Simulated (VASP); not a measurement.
# HfTe2 in VASP: a series of runs, part 2 of 2

VASP 6.6.1. The steps go on from the part before.

## (4) Single point, PBE+D3(BJ)

This run uses another cell than the first one.

The input, INCAR:

```
  PREC = Accurate
  ENCUT = 400
  EDIFF = 1E-6
  ISMEAR = 0
  SIGMA = 0.1
  LREAL = F
  LASPH = T
  NELM = 120
  ALGO = Normal
  ISIF = 2
  LWAVE = F
  LCHARG = T
  LDIPOL = T
  IDIPOL = 3
  DIPOL = 0.5 0.5 0.500
  GGA = PE
  IVDW = 12
  LELF = T
  LVHAR = T
  LVACPOTAV = T
  NBANDS = 18
  GGA_COMPAT = F
  NELMDL = -8
```

The input, KPOINTS:

```
Automatic mesh
0
Gamma
  12 12 1
```

The input, POSCAR:

```
HfTe2
1.0
    3.9050000000      0.0000000000      0.0000000000
   -1.9525000000      3.3818292018      0.0000000000
    0.0000000000      0.0000000000     32.0000000000
Hf Te
1 2
Direct
    0.0000000000      0.0000000000      0.5000000000
    0.3333333333      0.6666666667      0.5599843750
    0.6666666667      0.3333333333      0.4400156250
```

Potentials or basis: VASP PAW PBE potentials, release 64 (Hf_pv, Te).

Command:

```bash
> cat potpaw_PBE.64/Hf_pv/POTCAR potpaw_PBE.64/Te/POTCAR > POTCAR
> mpirun -np 1 vasp_std > vasp.out
```

OUTCAR:

```text
PREC = Accurate
   ENCUT = 400
   EDIFF = 1E-6
   ISMEAR = 0
   LREAL = F
   LASPH = T
   NELM = 120
   ISIF = 2
   GGA = PE
   IVDW = 12
   NELMDL = -8
 IVDW          = 12

 ion  position               nearest neighbor table
   1  0.000  0.000  0.500-   2 2.96   3 2.96   3 2.96   2 2.96   3 2.96   2 2.96
   2  0.333  0.667  0.560-   1 2.96   1 2.96   1 2.96
   3  0.667  0.333  0.440-   1 2.96   1 2.96   1 2.96

  LATTYP: Found a hexagonal cell.
 ALAT       =     3.9050000000
 C/A-ratio  =     8.1946222791

  Lattice vectors:

 A1 = (   3.9050000000,   0.0000000000,   0.0000000000)
 A2 = (  -1.9525000000,   3.3818292018,   0.0000000000)
 A3 = (   0.0000000000,   0.0000000000,  32.0000000000)

Analysis of symmetry for initial positions (statically):
=====================================================================
 Subroutine PRICEL returns:
 Original cell was already a primitive cell.

 Routine SETGRP: Setting up the symmetry group for a
 hexagonal supercell.

 Subroutine GETGRP returns: Found 12 space group operations
 (whereof 12 operations were pure point group operations)
 out of a pool of 24 trial point group operations.

The static configuration has the point symmetry D_3d.

Analysis of symmetry for dynamics (positions and initial velocities):
=====================================================================
 Subroutine PRICEL returns:
 Original cell was already a primitive cell.

 Routine SETGRP: Setting up the symmetry group for a
 hexagonal supercell.

 Subroutine GETGRP returns: Found 12 space group operations
 (whereof 12 operations were pure point group operations)
 out of a pool of 24 trial point group operations.

The dynamic configuration has the point symmetry D_3d.

 Subroutine INISYM returns: Found 12 space group operations
 (whereof 12 operations are pure point group operations),
 and found     1 'primitive' translations

[... 113 lines left out ...]
  Thomas-Fermi vector in A             =   1.667150
   LORBIT       =      0    0 simple, 1 ext, 2 COOP (PROOUT), +10 PAW based schemes
   GGA     = PE    functional components
   LHFCALC =     F    Hartree Fock is set to
   AEXX    =    0.0000 exact exchange contribution
   IVDW    =    12    specifies the selected vdW correction
   LEPSILON=     F    determine dielectric tensor
   LRPA    =     F    only Hartree local field effects (RPA)
 non-spin polarized calculation
 Gauss-broadening in eV      SIGMA  =   0.10
  energy-cutoff  :      400.00
  volume of cell :      422.59
 maximum number of plane-waves:      7739
 NGX is ok and might be reduce to    28
   NGX = 13   NGY = 13   NGZ =105

 number of electron      22.0000002 magnetization

 dipolmoment           0.000000      0.000000     -0.000000 electrons x Angstroem

 Free energy of the ion-electron system (eV)
  ---------------------------------------------------
  ext. energy  EPLUGINS =         0.00000000
  ---------------------------------------------------
  free energy    TOTEN  =       -18.53471394 eV

  energy without entropy =      -18.53171433  energy(sigma->0) =      -18.53321414

 E-fermi :  -2.5052     XC(G=0):  -2.4460

 val. band max:       -2.5621939447   @ k =   0.4167  -0.0000   0.0000
 cond. band min:      -2.4048711220   @ k =   0.3333   0.0000   0.0000
 fundamental gap:      0.1573228227
 Fermi energy:        -2.5051509559

 k-point     1 :       0.0000    0.0000    0.0000
  band No.  band energies     occupation
      1     -34.1260      2.00000
      2     -34.1260      2.00000
      3     -34.0882      2.00000
      4     -14.2687      2.00000
      5     -13.5199      2.00000
      6      -7.0555      2.00000
[... 376 lines left out ...]
      5     -12.7621      2.00000
      6      -6.5041      2.00000
[... 10 lines left out ...]
     17       1.7462      0.00000
     18       3.8592      0.00000

------------------------ aborting loop because EDIFF is reached ----------------------------------------

 Edisp (eV)   -0.88623

 E8    (eV) :    -0.4514

  FORCE on cell =-STRESS in cart. coord.  units (eV):
  Direction    XX          YY          ZZ          XY          YZ          ZX
  --------------------------------------------------------------------------------------
  -------------------------------------------------------------------------------------
  Total      -1.80082    -1.80082    -4.31124     0.00000     0.00000     0.00000
  in kB      -6.82745    -6.82745   -16.34519     0.00000     0.00000     0.00000
  external pressure =      -10.00 kB  Pullay stress =        0.00 kB

 VOLUME and BASIS-vectors are now :
 -----------------------------------------------------------------------------
  energy-cutoff  :      400.00
  volume of cell :      422.59
      direct lattice vectors                 reciprocal lattice vectors
     3.905000000  0.000000000  0.000000000     0.256081946  0.147848981  0.000000000
    -1.952500000  3.381829202  0.000000000     0.000000000  0.295697961  0.000000000
     0.000000000  0.000000000 32.000000000     0.000000000  0.000000000  0.031250000

 POSITION                                       TOTAL-FORCE (eV/Angst)
 -----------------------------------------------------------------------------------
      0.00000      0.00000     16.00000         0.000000      0.000000      0.000000
     -0.00000      2.25455     17.91950         0.000000      0.000000     -1.117799
      1.95250      1.12728     14.08050        -0.000000     -0.000000      1.117799
 -----------------------------------------------------------------------------------
    total drift:                               -0.000000      0.000000      0.000000

  FREE ENERGIE OF THE ION-ELECTRON SYSTEM (eV)
  ---------------------------------------------------
  free  energy   TOTEN  =       -19.4209401338 eV

  energy  without entropy=      -19.4179405239  energy(sigma->0) =      -19.41944033

 vacuum level on the upper side and lower side of the slab         2.168         2.168
```

Wall time 3.6 min (1 thread of Intel Xeon 8481C, shared host); peak memory 0.47 GiB.

What came out:

```
Free energy                : -19.4209 eV
Largest force              : 1.118 eV/Å
Band gap on the k mesh     : zero (bands 11 and 12 overlap by 0.73 eV)
Dispersion energy per atom : -0.295 eV
```

Forces on the atoms (eV/Å):
```
Hf   0.000  0.000  0.000
Te   0.000  0.000 -1.118
Te   0.000  0.000  1.118
```

Levels at points of the mesh, in eV from the Fermi level:
```tsv
k point	band 8	band 9	band 10	band 11	band 12	band 13	band 14	band 15
(0.00, 0.00, 0.00)	-1.48	-1.48	0.62	0.62	0.75	1.12	1.12	3.65
(0.50, 0.00, 0.00)	-2.61	-1.88	-1.83	-0.74	-0.11	2.69	2.89	3.11
```

Caveat: spin-orbit coupling is left out, which moves the levels of the heavy elements.

## (5) Single point, PBE+D3(BJ)

The input, INCAR:

```
SYSTEM = HfTe2
ALGO = Normal
DIPOL = 0.5 0.5 0.500
EDIFF = 1E-6
ENCUT = 400
GGA = PE
GGA_COMPAT = .FALSE.
IDIPOL = 3
ISIF = 2
ISMEAR = 0
IVDW = 12
LASPH = .TRUE.
LCHARG = .TRUE.
LDIPOL = .TRUE.
LELF = .TRUE.
LREAL = .FALSE.
LVACPOTAV = .TRUE.
LVHAR = .TRUE.
LWAVE = .FALSE.
NBANDS = 18
NELM = 120
NELMDL = -8
PREC = Accurate
SIGMA = 0.1
```

The input, KPOINTS:

```
k-points
0
G
  12 12 1
  0 0 0
```

The input, POSCAR:

```
HfTe2
1.0
    4.0090000000      0.0000000000      0.0000000000
   -2.0045000000      3.4718958438      0.0000000000
    0.0000000000      0.0000000000     32.0000000000
Hf Te
1 2
Direct
    0.0000000000      0.0000000000      0.5000000000
    0.3333333333      0.6666666667      0.5560937500
    0.6666666667      0.3333333333      0.4439062500
```

Command:

```bash
> cat potpaw_PBE.64/Hf_pv/POTCAR potpaw_PBE.64/Te/POTCAR > POTCAR
> mpirun -np 1 vasp_std > vasp.out
```

Wall time 3.4 min (1 thread of Intel Xeon 8481C, shared host); peak memory 0.47 GiB.

Results (log left out):

```yaml
Free_energy: -19.5134 eV
Largest_force: 0.452 eV/Å
Band_gap_on_the_k_mesh: zero (bands 11 and 12 overlap by 0.26 eV)
Dispersion_energy_per_atom: -0.288 eV
```

Forces in eV/Å, atoms in the order of the input:
```
Hf   0.000  0.000  0.000
Te   0.000  0.000 -0.452
Te   0.000  0.000  0.452
```

Levels at points of the mesh, in eV from the Fermi level:
| k point | band 8 | band 9 | band 10 | band 11 | band 12 | band 13 | band 14 | band 15 |
| --- | --- | --- | --- | --- | --- | --- | --- | --- |
| (0.00, 0.00, 0.00) | -1.99 | -1.41 | 0.27 | 0.27 | 0.89 | 0.89 | 0.96 | 3.68 |
| (0.50, 0.00, 0.00) | -2.52 | -2.14 | -1.82 | -1.07 | 0.01 | 2.30 | 2.34 | 3.43 |

Caveat: spin-orbit coupling is left out, which moves the levels of the heavy elements.

## (6) The runs side by side

| cell | gap on the mesh (eV) | largest force (eV/Å) |
| --- | --- | --- |
| a = 4.009, b = 4.009, c = 32.000 Å, angles 90.0, 90.0, 120.0°, 3 atoms, atomic positions A | none | 1.39 |
| a = 4.009, b = 4.009, c = 32.000 Å, angles 90.0, 90.0, 120.0°, 3 atoms, atomic positions B | 0.03 | 1.27 |
| a = 3.905, b = 3.905, c = 32.000 Å, angles 90.0, 90.0, 120.0°, 3 atoms, atomic positions A | none | 1.12 |
| a = 4.009, b = 4.009, c = 32.000 Å, angles 90.0, 90.0, 120.0°, 3 atoms, atomic positions C | none | 0.45 |

Alike in all rows: task single point; level PBE+D3(BJ); potentials or basis VASP PAW PBE potentials, release 64 (Hf_pv, Te); no spin polarisation; k mesh 12 × 12 × 1; cutoff (eV) 400; smearing gaussian 0.1 eV.

Caveats: spin-orbit coupling is left out, which moves the levels of the heavy elements; the smearing spreads over this small gap (at least some runs); semilocal functionals underestimate gaps, and a narrow one can read as zero (at least some runs).

Total energies depend on the potentials used, so only differences within one code and one set of settings carry meaning.

The gap in the log of VASP goes by the Fermi energy; the results here count the filled bands.